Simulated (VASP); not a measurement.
Wanted: the native input for a VASP 6.6.1 run.

```yaml
Task: single point
Functional: r2SCAN
Dispersion: rVV10
Potentials_or_basis: VASP PAW PBE potentials, release 64 (Si, C)
Cutoff: 660 eV
k_mesh: 10 × 10 × 10
Occupations: gaussian, width 0.02 eV
Spin: no spin polarisation
Dipole_correction: no
Further_INCAR_settings: ALGO = Normal; EDIFF = 1e-06; NBANDS = 11
```

SiC:

```
Si C
1.0
     0.00000    2.13170    2.13170
     2.13170    0.00000    2.13170
     2.13170    2.13170    0.00000
Si C
1 1
Direct
  0.00000 0.00000 0.00000
  0.25000 0.25000 0.25000
```

These files were run (other wordings do the same):

POSCAR

```
SiC
1.0
    0.0000000000      2.1316988242      2.1316988242
    2.1316988242      0.0000000000      2.1316988242
    2.1316988242      2.1316988242      0.0000000000
Si C
1 1
Direct
    0.0000000000      0.0000000000      0.0000000000
    0.2500000000      0.2500000000      0.2500000000
```

INCAR.step1

```
  PREC = Accurate
  ENCUT = 660
  ISMEAR = 0
  SIGMA = 0.02
  LREAL = F
  LASPH = T
  NELM = 120
  NBANDS = 11
  GGA = PE
  ALGO = Normal
  EDIFF = 1E-5
  LWAVE = T
  LCHARG = F
  GGA_COMPAT = F
```

INCAR.step2

```
  PREC = Accurate
  ENCUT = 660
  EDIFF = 1E-6
  ISMEAR = 0
  SIGMA = 0.02
  LREAL = F
  LASPH = T
  NELM = 120
  ALGO = Normal
  ISIF = 2
  LWAVE = F
  LCHARG = T
  METAGGA = R2SCAN
  LMIXTAU = T
  LUSE_VDW = T
  IVDW_NL = 2
  BPARAM = 11.95
  CPARAM = 0.0093
  LELF = T
  LVHAR = T
  NBANDS = 11
  ISTART = 1
  GGA_COMPAT = F
```

KPOINTS

```
regular mesh
0
Gamma
  10 10 10
```

Potentials or basis: VASP PAW PBE potentials, release 64 (Si, C).

Launch:

```console
$ cat potpaw_PBE.64/Si/POTCAR potpaw_PBE.64/C/POTCAR > POTCAR
$ cp INCAR.step1 INCAR
$ mpirun -np 1 vasp_std > vasp.out
$ cp INCAR.step2 INCAR
$ mpirun -np 1 vasp_std > vasp.out
```

It gave:

```yaml
Pressure: 15.6 GPa
Band_gap_on_the_k_mesh: 1.65 eV (least direct gap 5.11 eV)
```

Caveat: the cell stands under pressure; the PAW data sets were made with another functional, which shifts forces and pressure a little.

Run time: 93 s on 1 thread of Intel Xeon 8481C, on a shared host, peak memory 0.26 GiB.
